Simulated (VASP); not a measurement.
Wanted: the native input for a VASP 6.6.1 run.

```yaml
Task: single point
Functional: r2SCAN
Potentials_or_basis: VASP PAW PBE potentials, release 64 (W_sv, Se)
Cutoff: 520 eV
k_mesh: 6 × 6 × 1
Occupations: gaussian, width 0.01 eV
Spin: no spin polarisation
Dipole_correction: yes
Further_INCAR_settings: ALGO = Normal; EDIFF = 1e-06; NBANDS = 20
```

WSe2, a slab with vacuum:

```
W Se
1.0
     3.31442    0.00000    0.00000
    -1.65721    2.87037    0.00000
     0.00000    0.00000   31.23778
W Se
1 2
Direct
  0.33333 0.66667 0.28811
  0.66667 0.33333 0.34128
  0.66667 0.33333 0.23494
```

These files were run (other wordings do the same):

POSCAR

```
WSe2
1.0
    3.3144224330      0.0000000000      0.0000000000
   -1.6572112165      2.8703740259      0.0000000000
    0.0000000000      0.0000000000     31.2377754424
W Se
1 2
Direct
    0.3333333333      0.6666666667      0.2881127056
    0.6666666667      0.3333333333      0.3412818168
    0.6666666667      0.3333333333      0.2349435944
```

INCAR.step1

```
  PREC = Accurate
  ENCUT = 520
  ISMEAR = 0
  SIGMA = 0.01
  LREAL = F
  LASPH = T
  NELM = 60
  LDIPOL = T
  IDIPOL = 3
  DIPOL = 0.5 0.5 0.288
  NBANDS = 20
  GGA = PE
  ALGO = Normal
  EDIFF = 1E-4
  LWAVE = T
  LCHARG = F
```

INCAR.step2

```
  PREC = Accurate
  ENCUT = 520
  EDIFF = 1E-6
  ISMEAR = 0
  SIGMA = 0.01
  LREAL = F
  LASPH = T
  NELM = 60
  ALGO = Normal
  ISIF = 2
  LWAVE = F
  LCHARG = F
  LDIPOL = T
  IDIPOL = 3
  DIPOL = 0.5 0.5 0.288
  METAGGA = R2SCAN
  LMIXTAU = T
  NBANDS = 20
  ISTART = 1
```

KPOINTS

```
Automatic mesh
0
Gamma
  6 6 1
```

Potentials or basis: VASP PAW PBE potentials, release 64 (W_sv, Se).

Command:

```sh
$ cat potpaw_PBE.64/W_sv/POTCAR potpaw_PBE.64/Se/POTCAR > POTCAR
$ cp INCAR.step1 INCAR
$ mpirun -np 1 vasp_std > vasp.out
$ cp INCAR.step2 INCAR
$ mpirun -np 1 vasp_std > vasp.out
```

It gave:

The largest force is 0.049 eV/Å and the band gap on the k mesh is 1.64 eV.

Caveat: the PAW data sets were made with another functional, which shifts forces and pressure a little; spin-orbit coupling is left out, which moves the levels of the heavy elements.

Wall time 3.2 min on 1 thread of Intel(R) Xeon(R) 6975P-C (Granite Rapids), on a shared host, peak memory 0.5 GiB.
